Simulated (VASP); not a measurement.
# Al14SiO24 (a cell with a defect) in VASP: settings compared, part 2 of 2

VASP 6.6.1.

**4. Single point, LDA**

INCAR reads:

```
SYSTEM = Al14SiO24
  PREC = Accurate
  ENCUT = 520
  EDIFF = 1E-6
  ISMEAR = -1
  SIGMA = 0.01
  LREAL = Auto
  LASPH = .TRUE.
  NELM = 120
  ALGO = Normal
  ISIF = 2
  LWAVE = .FALSE.
  LCHARG = .FALSE.
  GGA = CA
  NBANDS = 120
  NELECT = 192.0
  GGA_COMPAT = .FALSE.
```

KPOINTS reads:

```
Automatic mesh
0
Gamma
  1 1 1
  0.25 0.25 0.25
```

POSCAR reads:

```
Al14SiO24
1.0
    2.4039417600      1.3879164200      4.3742070900
   -4.8078835200      2.7758328500      8.7484141900
    0.0000000000     -5.5516656900      8.7484141900
Si Al O
1 14 24
Direct
    0.8471620000      0.4127340000      0.4208673600
    0.1458547700      0.0683445900      0.0793998600
    0.3108095000      0.1841485900      0.1876395000
    0.6513052300      0.3221137800      0.8268970400
    0.8504859700      0.4242620100      0.9329859900
    0.1418300600      0.0790623800      0.5754836100
    0.3546030300      0.1902081000      0.6566123200
    0.6582060200      0.8224131500      0.3217196600
    0.8539744400      0.9315290900      0.4235937900
    0.1645641600      0.5751378200      0.0725537700
    0.3843809400      0.6493400000      0.1884537900
    0.6381573000      0.8281571500      0.8277801100
    0.8502256600      0.9273670900      0.9269241400
    0.1488559400      0.5764096800      0.5777379200
    0.3525595300      0.6788038900      0.6746940100
    0.4451182400      0.0279408100      0.3762349200
    0.9753459200      0.1088335400      0.2718453100
    0.0698237900      0.3817373600      0.2264881400
    0.7434526500      0.2224894500      0.0308116200
    0.1938687000      0.2850483700      0.4834219200
    0.5562919000      0.4888624600      0.1080306800
    0.4424195200      0.0303605300      0.8742189000
    0.9422036200      0.1228892500      0.7855748100
    0.0559524100      0.3773664400      0.7232541800
    0.7478131600      0.2256338000      0.5360892500
    0.2503176500      0.2796882900      0.9732933000
    0.5629510800      0.4696278900      0.6233440200
    0.4581521300      0.5344137300      0.3845512100
    0.9443413800      0.6132887900      0.2908484700
    0.0671305600      0.8623349500      0.2229422000
    0.7566559700      0.7205493700      0.0285811500
    0.2515467100      0.7806909800      0.4753922600
    0.5701228400      0.9647951400      0.1243687800
    0.4421706300      0.5294132200      0.8709661300
    0.9442016800      0.6282455100      0.7765277800
    0.0549191600      0.8778214600      0.7210823500
    0.7514747800      0.7233933200      0.5307513600
    0.2450159400      0.7837211200      0.9668397500
    0.5552751500      0.9778484200      0.6228756900
```

Potentials or basis: VASP PAW LDA potentials, release 64 (Si, Al, O).

Command:

```sh
$ cat potpaw_LDA.64/Si/POTCAR potpaw_LDA.64/Al/POTCAR potpaw_LDA.64/O/POTCAR > POTCAR
$ mpirun -np 1 vasp_std > vasp.out
```

OUTCAR:

```text
SYSTEM = Al14SiO24
   PREC = Accurate
   ENCUT = 520
   EDIFF = 1E-6
   ISMEAR = -1
   LREAL = Auto
   LASPH = .TRUE.
   NELM = 120
   ISIF = 2
   GGA = CA
   NELECT = 192.0

 ion  position               nearest neighbor table
   1  0.847  0.413  0.421-  20 1.74  18 1.78  28 1.80  25 1.80  29 1.90  27 1.95   6 2.71  10 2.84
                            14 2.84
   2  0.146  0.068  0.079-  17 1.86  22 1.89  30 1.90  19 1.91  33 2.03  26 2.06   3 2.69   9 2.75
                            13 2.82   5 2.84
   3  0.311  0.184  0.188-  18 1.84  17 1.85  16 1.89  26 1.99  19 1.99  33 2.15   2 2.69   4 2.90
                             8 2.91   6 3.19  10 3.23
[... 411 lines left out ...]
  in kB      -28.3562875    -22.4020846      9.4169413      5.7775014     -1.5997933     -0.8274102
  external PRESSURE =     -13.7804769 kB  Pullay stress =       0.0000000 kB

 VOLUME and BASIS-vectors are now :
 -----------------------------------------------------------------------------
  energy-cutoff  :      520.00
  volume of cell :      350.27
      direct lattice vectors                 reciprocal lattice vectors
     2.403941760  1.387916420  4.374207090     0.207991728  0.120084080  0.076204287
    -4.807883520  2.775832850  8.748414190    -0.103995864  0.060042040  0.038102144
     0.000000000 -5.551665690  8.748414190    -0.000000000 -0.120084080  0.038102144

 POSITION                                       TOTAL-FORCE (eV/Angst)
 -----------------------------------------------------------------------------------
      0.05215     -0.01504     10.99835         0.025013      0.030879     -0.048631
      0.02203     -0.04865      1.93053        -0.019350     -0.009139      0.042250
     -0.13820     -0.09917      4.61210        -0.044202     -0.019230     -0.020645
      0.01701     -2.79256     12.90097         0.003418     -0.017285      0.029545
      0.00472     -2.82154     15.59397         0.002194     -0.026903      0.003686
     -0.03917     -2.77858      6.34663        -0.000272      0.007188      0.018818
[... 31 lines left out ...]
     -3.17904     -2.85203     16.38638         0.038725     -0.051925     -0.043587
     -3.36653      0.02702     16.43269        -0.088323     -0.022930     -0.010587
 -----------------------------------------------------------------------------------
    total drift:                               -0.008369      0.016389      0.001366

  FREE ENERGIE OF THE ION-ELECTRON SYSTEM (eV)
  ---------------------------------------------------
  free  energy   TOTEN  =      -307.1714191254 eV

  energy  without entropy=     -307.1714191254  energy(sigma->0) =     -307.17141913
```

OSZICAR:

```text
N       E                     dE             d eps       ncg     rms          rms(c)
DAV:   1     0.104636109499E+04    0.10464E+04   -0.10251E+05   240   0.153E+03
DAV:   2    -0.269782371111E+03   -0.13161E+04   -0.12855E+04   288   0.325E+02
DAV:   3    -0.341710897249E+03   -0.71929E+02   -0.71605E+02   280   0.815E+01
DAV:   4    -0.342620278752E+03   -0.90938E+00   -0.90576E+00   288   0.989E+00
DAV:   5    -0.342636533261E+03   -0.16255E-01   -0.16235E-01   280   0.127E+00    0.361E+01
DAV:   6    -0.307981210854E+03    0.34655E+02   -0.15527E+02   272   0.343E+01    0.135E+01
DAV:   7    -0.307570955947E+03    0.41025E+00   -0.38948E+00   280   0.607E+00    0.651E+00
DAV:   8    -0.307233437075E+03    0.33752E+00   -0.25959E-01   288   0.204E+00    0.242E+00
DAV:   9    -0.307170662468E+03    0.62775E-01   -0.59288E-02   288   0.117E+00    0.461E-01
DAV:  10    -0.307172383511E+03   -0.17210E-02   -0.31164E-02   288   0.625E-01    0.371E-01
DAV:  11    -0.307171420781E+03    0.96273E-03   -0.44282E-03   288   0.267E-01    0.218E-01
DAV:  12    -0.307171439228E+03   -0.18448E-04   -0.12001E-03   280   0.113E-01    0.518E-02
DAV:  13    -0.307171425028E+03    0.14200E-04   -0.20732E-04   272   0.469E-02    0.193E-02
DAV:  14    -0.307171419775E+03    0.52536E-05   -0.27585E-05   280   0.229E-02    0.867E-03
DAV:  15    -0.307171419371E+03    0.40420E-06   -0.15315E-05   272   0.144E-02    0.415E-03
DAV:  16    -0.307171419125E+03    0.24516E-06   -0.15935E-06   176   0.558E-03
   1 F= -.30717142E+03 E0= -.30717142E+03  d E =-.139274E-14
```

stdout:

```text
POSCAR found type information on POSCAR SiAlO
 POSCAR found :  3 types and      39 ions
 scaLAPACK will be used
 LDA part: xc-table for (Slater(with rela. corr.)+CA(PZ))
 , standard interpolation
 POSCAR, INCAR and KPOINTS ok, starting setup
 FFT: planning ... GRIDC
 FFT: planning ... GRID_SOFT
 FFT: planning ... GRID
 WAVECAR not read
 entering main loop
 the old and the new charge density differ
 old charge density:   190.00000 new  192.00000
    0.361E+01
```

Run time: 2.3 min. Hardware: 1 thread of Intel Xeon 8481C, shared host; peak memory 0.42 GiB.

Results:

* Free energy: -307.1714 eV
* Largest force: 0.361 eV/Å

Forces in eV/Å, atoms in the order of the input:
```
Si   0.025  0.031 -0.049
Al  -0.019 -0.009  0.042
Al  -0.044 -0.019 -0.021
Al   0.003 -0.017  0.030
Al   0.002 -0.027  0.004
Al   0.000  0.007  0.019
Al  -0.002  0.043 -0.028
Al  -0.005  0.006  0.029
Al  -0.024  0.006  0.003
Al   0.026 -0.008  0.014
Al   0.050 -0.022 -0.012
Al  -0.007  0.001  0.020
Al   0.005  0.000 -0.001
Al   0.003  0.003  0.016
Al  -0.009  0.004 -0.020
O    0.100 -0.023 -0.013
O    0.306  0.119 -0.102
O   -0.022 -0.019  0.163
O   -0.043  0.120 -0.019
O   -0.077 -0.315 -0.158
O   -0.260  0.191 -0.099
O    0.129 -0.022  0.001
O    0.028  0.081 -0.029
O   -0.057 -0.069 -0.002
O   -0.006  0.011  0.195
O    0.048 -0.055  0.001
O   -0.090  0.006 -0.032
O    0.025  0.002  0.180
O    0.018  0.056 -0.056
O   -0.062 -0.091 -0.007
O   -0.049  0.088  0.011
O    0.059 -0.094  0.002
O   -0.061 -0.003 -0.030
O    0.092  0.007 -0.002
O    0.056  0.095 -0.002
O   -0.045 -0.085  0.007
O   -0.042  0.076 -0.001
O    0.039 -0.052 -0.044
O   -0.088 -0.023 -0.011
```

Caveat: the k points lie up to 1.22 Å⁻¹ apart, too coarse for converged energies, forces and pressures; the cell carries a net charge on a neutralising background, which shifts energy and pressure; the cell is charged against a uniform background, so pressure and absolute levels hang on convention.

**5. Single point, PBE**

INCAR reads:

```
  ALGO = Normal
  EDIFF = 1E-6
  ENCUT = 520
  GGA = PE
  GGA_COMPAT = F
  ISIF = 2
  ISMEAR = -1
  LASPH = T
  LCHARG = T
  LELF = T
  LREAL = Auto
  LVHAR = T
  LWAVE = F
  NBANDS = 120
  NELECT = 192.0
  NELM = 120
  PREC = Accurate
  SIGMA = 0.01
```

KPOINTS is that of step 4.

POSCAR reads:

```
Al14SiO24
1.0
    2.4039417600      1.3879164200      4.3742070900
   -4.8078835200      2.7758328500      8.7484141900
    0.0000000000     -5.5516656900      8.7484141900
Si Al O
1 14 24
Direct
    0.6540020427      0.3306105098      0.3376375294
    0.1485921063      0.0767054293      0.0716264085
    0.3522544960      0.1736563063      0.1740136623
    0.6472396096      0.3277773514      0.8188883977
    0.8430227771      0.4296889993      0.9279649176
    0.1466618201      0.0947998162      0.5601682388
    0.3594399231      0.1759280644      0.6713234693
    0.6507366802      0.8183973393      0.3261403772
    0.8498786693      0.9245048898      0.4282962513
    0.1168694412      0.5629650383      0.1010350577
    0.3366445907      0.6788513025      0.1752643900
    0.6509811729      0.8244579574      0.8230756670
    0.8630157179      0.9236558052      0.9222411971
    0.1904122399      0.5637688442      0.5662239997
    0.3553226643      0.6720000552      0.6820506133
    0.4452471105      0.0281587775      0.3730332392
    0.9383287093      0.1280369140      0.2807405889
    0.0430165752      0.3669026785      0.2158784383
    0.7496726355      0.2206693133      0.0269946170
    0.3075213434      0.2679500021      0.4653434634
    0.5568662102      0.4605587736      0.1371202757
    0.4462748916      0.0303303621      0.8725839299
    0.9459507246      0.1285319096      0.7725070059
    0.0561095518      0.3751626027      0.7224376014
    0.7534043917      0.2154033631      0.5247648580
    0.2496879643      0.2759992664      0.9696882262
    0.5258729935      0.4795380420      0.6415772151
    0.4314703318      0.5249433640      0.3686397753
    0.9449375090      0.6433335429      0.2615722465
    0.0589605252      0.8804282905      0.2210098951
    0.7445345007      0.7228258679      0.0298626497
    0.2508709351      0.7780960378      0.4707344747
    0.5570055323      0.9748634384      0.1221579466
    0.4340734296      0.5284656406      0.8880644479
    0.9310842402      0.6270146260      0.7856436509
    0.0588063220      0.8771670436      0.7200607129
    0.7577291100      0.7205914278      0.5279350728
    0.2561365008      0.7845708439      0.9667205982
    0.5590486497      0.9658140376      0.6275295250
```

Potentials or basis: VASP PAW PBE potentials, release 64 (Si, Al, O).

Command:

```sh
$ cat potpaw_PBE.64/Si/POTCAR potpaw_PBE.64/Al/POTCAR potpaw_PBE.64/O/POTCAR > POTCAR
$ mpirun -np 1 vasp_std > vasp.out
```

It took 4.3 min on 1 thread of Intel Xeon 8481C, shared host; peak memory 0.53 GiB.

Results (log left out):

| Item | Value |
| --- | --- |
| Free energy | -275.0995 eV |
| Largest force | 0.043 eV/Å |

Forces in eV/Å, atoms in the order of the input:
```
Si  -0.004  0.020  0.006
Al  -0.001  0.003 -0.012
Al   0.005  0.004  0.016
Al   0.014  0.004 -0.008
Al   0.007  0.005  0.004
Al  -0.020  0.004 -0.002
Al  -0.007 -0.017  0.018
Al  -0.003 -0.013 -0.008
Al   0.004 -0.003  0.009
Al   0.004 -0.017 -0.011
Al   0.006  0.000  0.024
Al  -0.003  0.004 -0.007
Al  -0.002 -0.001  0.009
Al   0.013  0.011 -0.010
Al  -0.005  0.009  0.013
O    0.002  0.003 -0.004
O    0.009 -0.001 -0.008
O    0.005  0.021  0.007
O    0.002 -0.003 -0.004
O    0.001 -0.026 -0.034
O    0.000  0.015 -0.008
O   -0.002 -0.001 -0.001
O    0.000 -0.009  0.003
O   -0.001 -0.006  0.004
O    0.026 -0.015  0.003
O    0.000  0.002 -0.001
O   -0.006 -0.007 -0.011
O   -0.031 -0.002  0.008
O   -0.007  0.010 -0.008
O    0.003  0.008  0.002
O   -0.002  0.000 -0.004
O   -0.007  0.004  0.003
O    0.003  0.000  0.001
O   -0.006 -0.006  0.004
O    0.001  0.002  0.001
O   -0.001  0.007  0.003
O    0.003 -0.005  0.005
O    0.002 -0.002  0.000
O    0.000  0.002  0.000
```

Levels at points of the mesh, in eV from the Fermi level:
| k point | band 94 | band 95 | band 96 | band 97 | band 98 | band 99 |
| --- | --- | --- | --- | --- | --- | --- |
| (0.25, 0.25, 0.25) | -0.70 | -0.50 | -0.32 | 5.53 | 7.38 | 7.93 |

Caveat: the k points lie up to 1.22 Å⁻¹ apart, too coarse for converged energies, forces and pressures; the cell carries a net charge on a neutralising background, which shifts energy and pressure; the cell is charged against a uniform background, so pressure and absolute levels hang on convention.
